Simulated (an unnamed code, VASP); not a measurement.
One calculation of BiB2Sb, two programs

Contents of POSCAR:

```
BiB2Sb
1.0
    3.7548860666      0.0000000000      0.0000000000
    0.0000000000      3.7548860666      0.0000000000
    0.0000000000      0.0000000000      5.3103684349
Sb B Bi
1 2 1
Direct
    0.0000000000      0.0000000000      0.0000000000
    0.0000000000      0.5000000000      0.7618180394
    0.5000000000      0.0000000000      0.2381819606
    0.5000000000      0.5000000000      0.5000000000
```

File INCAR.step1:

```
SYSTEM = BiB2Sb
  PREC = Accurate
  ENCUT = 520
  ISMEAR = 0
  SIGMA = 0.01
  LREAL = .False.
  LASPH = .True.
  NELM = 60
  NBANDS = 21
  GGA = PE
  ALGO = Normal
  EDIFF = 1E-4
  LWAVE = .True.
  LCHARG = .False.
```

Contents of INCAR.step2:

```
SYSTEM = BiB2Sb
  PREC = Accurate
  ENCUT = 520
  EDIFF = 1E-6
  ISMEAR = 0
  SIGMA = 0.01
  LREAL = .False.
  LASPH = .True.
  NELM = 60
  ALGO = Normal
  ISIF = 2
  LWAVE = .False.
  LCHARG = .False.
  METAGGA = R2SCAN
  LMIXTAU = .True.
  NBANDS = 21
  ISTART = 1
```

File KPOINTS:

```
Automatic mesh
0
Gamma
  6 6 4
  0 0 0
```

Input for the unnamed code:

```yaml
crystal:
  lattice:
    - [3.7548860666, 0.0, 0.0]
    - [0.0, 3.7548860666, 0.0]
    - [0.0, 0.0, 5.3103684349]
  atoms:
    - { symbol: Sb, position: [0.0, 0.0, 0.0] }
    - { symbol: B, position: [0.0, 0.5, 0.7618180394] }
    - { symbol: Bi, position: [0.5, 0.5, 0.5] }
    - { symbol: B, position: [0.5, 0.0, 0.2381819606] }
kpoints:
  mp_grid: { grid: [6, 6, 4] }
hamiltonian:
  xc: r2scan
scf:
  occupations: { method: fixed }
  n_extra_bands: 5
output:
  forces: true
  stress: true
  eigenvalues: true
```

Alike in both runs: task single point; functional r2SCAN; k mesh 6 × 6 × 4; no spin polarisation.

|  | VASP | unnamed code |
| --- | --- | --- |
| version | VASP 6.6.1 | unnamed code |
| potentials or method | VASP PAW PBE potentials, release 64 (Sb, B, Bi_d) | plane waves, PAW |
| plane-wave cutoff (eV) | 520 | 500 |
| occupations | gaussian, width 0.01 eV | fixed |
| valence electrons in the cell | 26 | 36 |

```tsv
	VASP	unnamed code	unnamed code less VASP
gap on the k mesh at the Fermi level (eV)	0.74	0.74	0.000
pressure (GPa)	3.2	3.0	-0.23
rms of the force components (eV/Å)	0.024	0.001	-0.0233
```

VASP's potentials were made for PBE, not for r2SCAN. VASP's potentials hold 26 valence electrons a cell and the unnamed code's 36, so a difference there can come from the potentials and not from the codes.

Spin-orbit coupling is off throughout.

Cost of the runs:

|  | unnamed code | VASP |
| --- | --- | --- |
| wall time | 6.8 s | not given |
| run on | 2 threads | 1 core |
| processor | Arm Neoverse V1 | AMD EPYC 7R13 (Zen 3) |
| launch command | `dft run input.yaml --threads 2 --pin off --max-ram 2764MiB --backend cpu --events-out ev --progress --plain --runs-dir out` | `mpirun -np 1 vasp_std > vasp.out` |

Each run was timed once on a shared host, so it is rough. A time includes anything else that the run computed. The unnamed code was a development build. These times show the scale of the cost.
